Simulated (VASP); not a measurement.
# P3N4 (Fd-3m) in VASP: single point with PBE

Aim: the single point of P3N4 with PBE.

All numbers are computed with VASP 6.6.1; they aren't measurements. Logs are shortened: lines on timing, memory, paths and dates and some standing lists are left out, and cuts for length are marked.

## (1) The cell of the first run

The structure is cubic, space group Fd-3m (No. 227). Conventional cell: a = 7.941 Å, b = 7.941 Å, c = 7.941 Å, α = 90.00°, β = 90.00°, γ = 90.00°. Within 2.6 Å of P (site symmetry -3m) lie 6 N at 1.94 Å. P (site symmetry -43m) has 4 N at 1.80 Å within 2.4 Å. Within 2.4 Å of N (site symmetry 3m) lie 4 P at 1.80 to 1.94 Å.

## (2) Single point, PBE

Contents of INCAR:

```
SYSTEM = P3N4
  PREC = Accurate
  ENCUT = 600
  EDIFF = 1E-6
  ISMEAR = -1
  SIGMA = 0.1
  LREAL = .False.
  LASPH = .True.
  NELM = 120
  ALGO = Normal
  ISIF = 2
  LWAVE = .False.
  LCHARG = .False.
  GGA = PE
  NBANDS = 48
  GGA_COMPAT = .False.
```

Contents of KPOINTS:

```
Automatic mesh
0
Gamma
  7 7 7
  0 0 0
```

Contents of POSCAR:

```
P3N4
1.0
    0.0000000000      3.9703190000      3.9703190000
    3.9703190000      0.0000000000      3.9703190000
    3.9703190000      3.9703190000      0.0000000000
P N
6 8
Direct
    0.6250000000      0.6250000000      0.6250000000
    0.1250000000      0.6250000000      0.6250000000
    0.6250000000      0.6250000000      0.1250000000
    0.6250000000      0.1250000000      0.6250000000
    0.0000000000      0.0000000000      0.0000000000
    0.2500000000      0.2500000000      0.2500000000
    0.3808000000      0.3808000000      0.3808000000
    0.3924000000      0.8692000000      0.8692000000
    0.3808000000      0.3808000000      0.8576000000
    0.8692000000      0.3924000000      0.8692000000
    0.8576000000      0.3808000000      0.3808000000
    0.8692000000      0.8692000000      0.8692000000
    0.3808000000      0.8576000000      0.3808000000
    0.8692000000      0.8692000000      0.3924000000
```

Potentials or basis: VASP PAW PBE potentials, release 64 (P, N).

The run is started by

```sh
> cat potpaw_PBE.64/P/POTCAR potpaw_PBE.64/N/POTCAR > POTCAR
> mpirun -np 1 vasp_std > vasp.out
```

OUTCAR:

```text
SYSTEM = P3N4
   PREC = Accurate
   ENCUT = 600
   EDIFF = 1E-6
   ISMEAR = -1
   LREAL = .False.
   LASPH = .True.
   NELM = 120
   ISIF = 2
   GGA = PE

 ion  position               nearest neighbor table
   1  0.625  0.625  0.625-   8 1.94  10 1.94  11 1.94  13 1.94   9 1.94  14 1.94   2 2.81   3 2.81
                             4 2.81   3 2.81   4 2.81   2 2.81
   2  0.125  0.625  0.625-   7 1.94   9 1.94  12 1.94  14 1.94  13 1.94  10 1.94   1 2.81   3 2.81
                             4 2.81   1 2.81   3 2.81   4 2.81
   3  0.625  0.625  0.125-   8 1.94  10 1.94  11 1.94  13 1.94  12 1.94   7 1.94   1 2.81   1 2.81
                             2 2.81   4 2.81   4 2.81   2 2.81
   4  0.625  0.125  0.625-   7 1.94   9 1.94  12 1.94  14 1.94   8 1.94  11 1.94   1 2.81   3 2.81
                             1 2.81   2 2.81   3 2.81   2 2.81
   5  0.000  0.000  0.000-   8 1.80  10 1.80  12 1.80  14 1.80
   6  0.250  0.250  0.250-   7 1.80   9 1.80  11 1.80  13 1.80
   7  0.381  0.381  0.381-   6 1.80   4 1.94   2 1.94   3 1.94
   8  0.392  0.869  0.869-   5 1.80   3 1.94   1 1.94   4 1.94
   9  0.381  0.381  0.858-   6 1.80   4 1.94   2 1.94   1 1.94
  10  0.869  0.392  0.869-   5 1.80   3 1.94   1 1.94   2 1.94
  11  0.858  0.381  0.381-   6 1.80   3 1.94   1 1.94   4 1.94
  12  0.869  0.869  0.869-   5 1.80   4 1.94   2 1.94   3 1.94
  13  0.381  0.858  0.381-   6 1.80   3 1.94   1 1.94   2 1.94
  14  0.869  0.869  0.392-   5 1.80   4 1.94   2 1.94   1 1.94

  LATTYP: Found a face centered cubic cell.
 ALAT       =     7.9406380000

  Lattice vectors:

 A1 = (   0.0000000000,   3.9703190000,   3.9703190000)
 A2 = (   3.9703190000,   0.0000000000,   3.9703190000)
 A3 = (   3.9703190000,   3.9703190000,   0.0000000000)

Analysis of symmetry for initial positions (statically):
=====================================================================
 Subroutine PRICEL returns:
 Original cell was already a primitive cell.

 Routine SETGRP: Setting up the symmetry group for a
 face centered cubic supercell.

 Subroutine GETGRP returns: Found 48 space group operations
 (whereof 24 operations were pure point group operations)
 out of a pool of 48 trial point group operations.

The static configuration has the point symmetry T_d .
 The point group associated with its full space group is O_h .

Analysis of symmetry for dynamics (positions and initial velocities):
=====================================================================
 Subroutine PRICEL returns:
 Original cell was already a primitive cell.

 Routine SETGRP: Setting up the symmetry group for a
 face centered cubic supercell.

 Subroutine GETGRP returns: Found 48 space group operations
 (whereof 24 operations were pure point group operations)
 out of a pool of 48 trial point group operations.

The dynamic configuration has the point symmetry T_d .
 The point group associated with its full space group is O_h .

 Subroutine INISYM returns: Found 48 space group operations
 (whereof 24 operations are pure point group operations),
 and found     1 'primitive' translations

----------------------------------------------------------------------------------------

                                     Primitive cell

  volume of cell :     125.1717

  direct lattice vectors                    reciprocal lattice vectors
     0.000000000  3.970319000  3.970319000    -0.125934465  0.125934465  0.125934465
     3.970319000  0.000000000  3.970319000     0.125934465 -0.125934465  0.125934465
     3.970319000  3.970319000  0.000000000     0.125934465  0.125934465 -0.125934465

  length of vectors
     5.614878977  5.614878977  5.614878977     0.218124892  0.218124892  0.218124892

  position of ions in fractional coordinates (direct lattice)
     0.625000000  0.625000000  0.625000000
     0.125000000  0.625000000  0.625000000
     0.625000000  0.625000000  0.125000000
     0.625000000  0.125000000  0.625000000
     0.000000000  0.000000000  0.000000000
     0.250000000  0.250000000  0.250000000
     0.380800000  0.380800000  0.380800000
     0.392400000  0.869200000  0.869200000
     0.380800000  0.380800000  0.857600000
     0.869200000  0.392400000  0.869200000
     0.857600000  0.380800000  0.380800000
     0.869200000  0.869200000  0.869200000
     0.380800000  0.857600000  0.380800000
     0.869200000  0.869200000  0.392400000

  ion indices of the primitive-cell ions
   primitive index   ion index
                 1           1
                 2           2
                 3           3
                 4           4
                 5           5
                 6           6
                 7           7
                 8           8
                 9           9
                10          10
                11          11
                12          12
                13          13
                14          14

----------------------------------------------------------------------------------------

 KPOINTS: Automatic mesh

Automatic generation of k-mesh.
 Grid dimensions read from file:
 generate k-points for:    7    7    7

 Generating k-lattice:

  Cartesian coordinates                     Fractional coordinates (reciprocal lattice)
    -0.017990638  0.017990638  0.017990638     0.142857143  0.000000000  0.000000000
     0.017990638 -0.017990638  0.017990638     0.000000000  0.142857143  0.000000000
     0.017990638  0.017990638 -0.017990638     0.000000000  0.000000000  0.142857143

  Length of vectors
     0.031160699  0.031160699  0.031160699

  Shift w.r.t. Gamma in fractional coordinates (k-lattice)
     0.000000000  0.000000000  0.000000000

 Subroutine IBZKPT returns following result:
 ===========================================

 Found     20 irreducible k-points:

 Following reciprocal coordinates:
            Coordinates               Weight
  0.000000  0.000000  0.000000      1.000000
  0.142857  0.000000  0.000000      8.000000
  0.285714  0.000000  0.000000      8.000000
  0.428571  0.000000  0.000000      8.000000
  0.142857  0.142857  0.000000      6.000000
  0.285714  0.142857  0.000000     24.000000
[... 12 lines left out ...]
 -0.428571  0.428571  0.142857     24.000000
 -0.285714  0.428571  0.142857     24.000000
   k-points           NKPTS =     20   k-points in BZ     NKDIM =     20   number of bands    NBANDS=     48
   number of dos      NEDOS =    301   number of ions     NIONS =     14
   total plane-waves  NPLWV = 110592
   dimension x,y,z NGX =    48 NGY =   48 NGZ =   48
   dimension x,y,z NGXF=    96 NGYF=   96 NGZF=   96
   ions per type =               6   8
   NGX,Y,Z   is equivalent  to a cutoff of  14.21, 14.21, 14.21 a.u.
   NGXF,Y,Z  is equivalent  to a cutoff of  28.42, 28.42, 28.42 a.u.
 SYSTEM =  P3N4
   PREC   = accura    normal or accurate (medium, high low for compatibility)
   ISTART =      0    job   : 0-new  1-cont  2-samecut
   ICHARG =      2    charge: 1-file 2-atom 10-const
   ISPIN  =      1    spin polarized calculation?
   LNONCOLLINEAR =      F non collinear calculations
   LSORBIT =      F    spin-orbit coupling
   LASPH  =      T    aspherical Exc in radial PAW
   ENCUT  =  600.0 eV  44.10 Ry    6.64 a.u.  11.21 11.21 11.21*2*pi/ulx,y,z
   NELM   =    120;   NELMIN=  2; NELMDL= -5     # of ELM steps
   EDIFF  = 0.1E-05   stopping-criterion for ELM
   LREAL  =      F    real-space projection
   EDIFFG = 0.1E-04   stopping-criterion for IOM
   NSW    =      0    number of steps for IOM
   IBRION =     -1    ionic relax: 0-MD 1-quasi-New 2-CG
   NFREE  =      0    steps in history (QN), initial steepest desc. (CG)
   ISIF   =      2    stress and relaxation
   ISYM   =      2    0-nonsym 1-usesym 2-fastsym
   POTIM  = 0.5000    time-step for ionic-motion
   TEBEG  =    0.0;   TEEND  =   0.0 temperature during run
   PSTRESS=    0.0 pullay stress
   NELECT =      70.0000    total number of electrons
   NUPDOWN=      -1.0000    fix difference up-down
   EMIN   =  10.00;   EMAX   =-10.00  energy-range for DOS
   EFERMI =   0.00;   METHOD = LEGACY
   ISMEAR =    -1;   SIGMA  =   0.10  broadening in eV -4-tet -1-fermi 0-gaus
   EFERMI_NEDOS =   21; number of points for ismear=-14 and -15
   IALGO  =     38    algorithm
   IMIX   =      4    mixing-type and parameters
     AMIX     =   0.40;   BMIX     =  1.00
     AMIX_MAG =   1.60;   BMIX_MAG =  1.00
  volume/ion in A,a.u.               =       8.94        60.34
  Fermi-wavevector in a.u.,A,eV,Ry     =   1.348773  2.548811 24.751554  1.819188
  Thomas-Fermi vector in A             =   2.476414
   LORBIT       =      0    0 simple, 1 ext, 2 COOP (PROOUT), +10 PAW based schemes
   GGA     = PE    functional components
   LHFCALC =     F    Hartree Fock is set to
   AEXX    =    0.0000 exact exchange contribution
   IVDW    =     0    specifies the selected vdW correction
   LEPSILON=     F    determine dielectric tensor
   LRPA    =     F    only Hartree local field effects (RPA)
 non-spin polarized calculation
  energy-cutoff  :      600.00
  volume of cell :      125.17
 maximum number of plane-waves:      4279
 NGX is ok and might be reduce to    48

 number of electron      70.0000004 magnetization

 Free energy of the ion-electron system (eV)
  ---------------------------------------------------
  ext. energy  EPLUGINS =         0.00000000
  ---------------------------------------------------
  free energy    TOTEN  =       -90.45877133 eV

  energy without entropy =      -90.33017933  energy(sigma->0) =      -90.39447533

 E-fermi :  12.1397     XC(G=0): -12.2548

 val. band max:       12.1340147124   @ k =  -0.2857   0.2857   0.0000
 cond. band min:      12.1578583094   @ k =  -0.4286   0.2857   0.1429
 fundamental gap:      0.0238435971
 Fermi energy:        12.1396854813

 k-point     1 :       0.0000    0.0000    0.0000
  band No.  band energies     occupation
      1     -11.1045      2.00000
      2      -7.7886      2.00000
      3      -6.6402      2.00000
      4      -6.6402      2.00000
      5      -6.6402      2.00000
      6      -5.9251      2.00000
[... 39 lines left out ...]
     46      15.4573      0.00000
     47      16.6338      0.00000

 k-point     2 :       0.1429    0.0000    0.0000
  band No.  band energies     occupation
      1     -10.9973      2.00000
      2      -7.9060      2.00000
      3      -7.0160      2.00000
      4      -6.6429      2.00000
      5      -6.6429      2.00000
      6      -6.0512      2.00000
[... 39 lines left out ...]
     46      15.6999      0.00000
     47      15.8122      0.00000

 k-point     3 :       0.2857    0.0000    0.0000
  band No.  band energies     occupation
      1     -10.6853      2.00000
      2      -8.4723      2.00000
      3      -7.2808      2.00000
      4      -6.6411      2.00000
      5      -6.6411      2.00000
      6      -6.4037      2.00000
[... 839 lines left out ...]
     46      16.2976      0.00000
     47      16.9100      0.00000

 k-point    20 :      -0.2857    0.4286    0.1429
  band No.  band energies     occupation
      1      -9.5668      2.00000
      2      -9.2015      2.00000
      3      -8.4205      2.00000
      4      -7.9181      2.00000
      5      -6.5020      2.00000
      6      -6.0269      2.00000
[... 39 lines left out ...]
     46      16.5541      0.00000
     47      16.7963      0.00000
 [bands above 47 left out]

------------------------ aborting loop because EDIFF is reached ----------------------------------------

  FORCE on cell =-STRESS in cart. coord.  units (eV):
  Direction    XX          YY          ZZ          XY          YZ          ZX
  --------------------------------------------------------------------------------------
  -------------------------------------------------------------------------------------
  Total        5.1546465      5.1546465      5.1546465     -0.0000000     -0.0000000     -0.0000000
  in kB       65.9786266     65.9786266     65.9786266     -0.0000000     -0.0000000     -0.0000000
  external PRESSURE =      65.9786266 kB  Pullay stress =       0.0000000 kB

 VOLUME and BASIS-vectors are now :
 -----------------------------------------------------------------------------
  energy-cutoff  :      600.00
  volume of cell :      125.17
      direct lattice vectors                 reciprocal lattice vectors
     0.000000000  3.970319000  3.970319000    -0.125934465  0.125934465  0.125934465
     3.970319000  0.000000000  3.970319000     0.125934465 -0.125934465  0.125934465
     3.970319000  3.970319000  0.000000000     0.125934465  0.125934465 -0.125934465

 POSITION                                       TOTAL-FORCE (eV/Angst)
 -----------------------------------------------------------------------------------
      4.96290      4.96290      4.96290         0.000000      0.000000      0.000000
      4.96290      2.97774      2.97774         0.000000      0.000000      0.000000
      2.97774      2.97774      4.96290         0.000000      0.000000      0.000000
      2.97774      4.96290      2.97774         0.000000      0.000000      0.000000
      0.00000      0.00000      0.00000         0.000000      0.000000      0.000000
      1.98516      1.98516      1.98516         0.000000      0.000000      0.000000
      3.02379      3.02379      3.02379        -0.404969     -0.404969     -0.404969
      6.90200      5.00895      5.00895         0.404969     -0.404969     -0.404969
      4.91684      4.91684      3.02379         0.404969      0.404969     -0.404969
      5.00895      6.90200      5.00895        -0.404969      0.404969     -0.404969
      3.02379      4.91684      4.91684        -0.404969      0.404969      0.404969
      6.90200      6.90200      6.90200         0.404969      0.404969      0.404969
      4.91684      3.02379      4.91684         0.404969     -0.404969      0.404969
      5.00895      5.00895      6.90200        -0.404969     -0.404969      0.404969
 -----------------------------------------------------------------------------------
    total drift:                                0.000000      0.000000     -0.000000

  FREE ENERGIE OF THE ION-ELECTRON SYSTEM (eV)
  ---------------------------------------------------
  free  energy   TOTEN  =       -90.4587713276 eV

  energy  without entropy=      -90.3301793277  energy(sigma->0) =      -90.39447533
```

It took 3.6 min on 1 thread of Intel Xeon (Emerald Rapids), shared host; peak memory 0.36 GiB.

What came out:

- Free energy: -90.4588 eV
- Pressure: 6.6 GPa
- Largest force: 0.701 eV/Å
- Band gap on the k mesh: zero (bands 35 and 36 overlap by 2.67 eV)

Forces on the atoms (eV/Å):
```
P    0.000  0.000  0.000
P    0.000  0.000  0.000
P    0.000  0.000  0.000
P    0.000  0.000  0.000
P    0.000  0.000  0.000
P    0.000  0.000  0.000
N   -0.405 -0.405 -0.405
N    0.405 -0.405 -0.405
N    0.405  0.405 -0.405
N   -0.405  0.405 -0.405
N   -0.405  0.405  0.405
N    0.405  0.405  0.405
N    0.405 -0.405  0.405
N   -0.405 -0.405  0.405
```

Levels at points of the mesh, in eV from the Fermi level:
| k point | band 32 | band 33 | band 34 | band 35 | band 36 | band 37 | band 38 | band 39 | band 40 | band 41 |
| --- | --- | --- | --- | --- | --- | --- | --- | --- | --- | --- |
| (0.00, 0.00, 0.00) | -4.37 | -3.08 | -3.08 | -3.08 | -2.12 | -1.43 | 0.11 | 1.53 | 1.53 | 1.53 |

Caveat: the cell stands under pressure.

The gap in the log of VASP goes by the Fermi energy; the results here count the filled bands.